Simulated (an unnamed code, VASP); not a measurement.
# One calculation of MoSeS, two programs

```xyz
3
Lattice="3.1497 0.0000 0.0000 -1.5749 2.7277 0.0000 0.0000 0.0000 24.5400" Properties=species:S:1:pos:R:3 pbc="T T T"
S     0.0000    1.8185   13.5981
Mo    1.5749    0.9092   15.1361
Se    0.0000    1.8185   16.8484
```

Alike in both runs: task single point; functional PBEsol; dispersion D3(BJ); k mesh 12 × 12 × 1; occupations gaussian, width 0.04 eV; no spin polarisation.

|  | VASP | unnamed code |
| --- | --- | --- |
| version | VASP 6.6.1 | unnamed code |
| potentials or method | VASP PAW PBE potentials, release 64 (S, Mo_sv, Se), cutoff 400 eV | scalar-relativistic, plane waves, PAW |
| valence electrons in the cell | 26 | 36 |

```csv
,VASP,unnamed code,unnamed code less VASP
gap on the k mesh at the Fermi level (eV),1.68,1.68,-0.003
least direct gap on the mesh (eV),1.90,1.89,-0.003
rms of the force components (eV/Å),0.036,0.019,-0.0168
```

VASP's potentials were made for PBE, not for PBEsol, and the unnamed code warns of the same on its side. Atom by atom the forces differ by 0.024 eV/Å (rms over components). VASP's potentials hold 26 valence electrons a cell and the unnamed code's 36, so a difference there can come from the potentials and not from the codes.

Run times:

- unnamed code: 8.3 s of wall time on 2 threads of an Intel Xeon Platinum 8175M (Skylake/Cascade Lake), started by `dft run input.yaml --threads 2 --pin off --max-ram 5120MiB --backend cpu --events-out ev --progress --plain --runs-dir out`.

Each run was timed once on a host shared with other jobs, which can slow it. A time includes anything else that the run computed. The unnamed code was a development build. These times show the scale of the cost.
